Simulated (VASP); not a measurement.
A run of VASP 6.6.1 is set up as follows.

The input INCAR:

```
  ALGO = Normal
  EDIFF = 1E-6
  ENCUT = 520
  GGA = PE
  ISIF = 2
  ISMEAR = 0
  LASPH = T
  LCHARG = T
  LELF = T
  LREAL = F
  LVHAR = T
  LWAVE = F
  NBANDS = 14
  NELM = 80
  PREC = Accurate
  SIGMA = 0.1
```

The input KPOINTS:

```
k-points
0
Gamma
  6 6 6
```

The input POSCAR:

```
LiY
1.0
    3.7179228284      0.0000000000      0.0000000000
    0.0000000000      3.7179228284      0.0000000000
    0.0000000000      0.0000000000      3.7179228284
Li Y
1 1
Direct
    0.0000000000      0.0000000000      0.0000000000
    0.5000000000      0.5000000000      0.5000000000
```

Potentials or basis: VASP PAW PBE potentials, release 64 (Li_sv, Y_sv).

The run is started by

```console
$ cat potpaw_PBE.64/Li_sv/POTCAR potpaw_PBE.64/Y_sv/POTCAR > POTCAR
$ mpirun -np 1 vasp_std > vasp.out
```

(1) Predict the band gap on the k mesh.

## Answers

(1) zero (bands 7 and 8 overlap by 1.09 eV).

Timing: the PBE single point behind this (2 atoms in its input) took 7.5 s of wall time on one MPI rank of Intel Xeon 6975P-C (Granite Rapids). The host was shared, so the time is rough.
